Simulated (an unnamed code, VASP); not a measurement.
BeS: VASP beside the unnamed code

```
CELL_PARAMETERS angstrom
0.06729 2.42857 2.42857
2.42857 0.06729 2.42857
2.42857 2.42857 0.06729
ATOMIC_POSITIONS crystal
Be 0.00151 0.00151 0.00151
S 0.24849 0.24849 0.24849
```

Change from the starting cell: epitaxial_111 strain -3.0%.

Alike in both runs: task single point; functional r2SCAN; k mesh 10 × 10 × 10; no spin polarisation.

|  | VASP | unnamed code |
| --- | --- | --- |
| version | VASP 6.6.1 | unnamed code |
| potentials or method | VASP PAW PBE potentials, release 64 (Be, S) | plane waves, PAW |
| plane-wave cutoff (eV) | 520 | 500 |
| occupations | gaussian, width 0.01 eV | fixed |
| valence electrons in the cell | 8 | 8 |

```tsv
	VASP	unnamed code	unnamed code less VASP
gap on the k mesh at the Fermi level (eV)	3.32	3.31	-0.009
pressure (GPa)	5.7	5.4	-0.29
traceless stress, the component that is largest in VASP (GPa)	-2.68	-2.70	-0.021
```

VASP's potentials were made for PBE, not for r2SCAN.

Cost of the runs:

|  | VASP | unnamed code |
| --- | --- | --- |
| wall time | not given | 3 s |
| run on | 1 core | 2 threads |
| processor | Intel Xeon 6975P-C | AMD EPYC 7R13 (Zen 3) |
| launch command | `mpirun -np 1 vasp_std > vasp.out` | `dft run input.yaml --threads 2 --pin off --max-ram 29491MiB --backend cpu --events-out ev --progress --plain --runs-dir out` |

Each time is that of a single run on a shared host, so it is rough. A time includes anything else that the run computed. The unnamed code was a development build. These times show the scale of the cost.
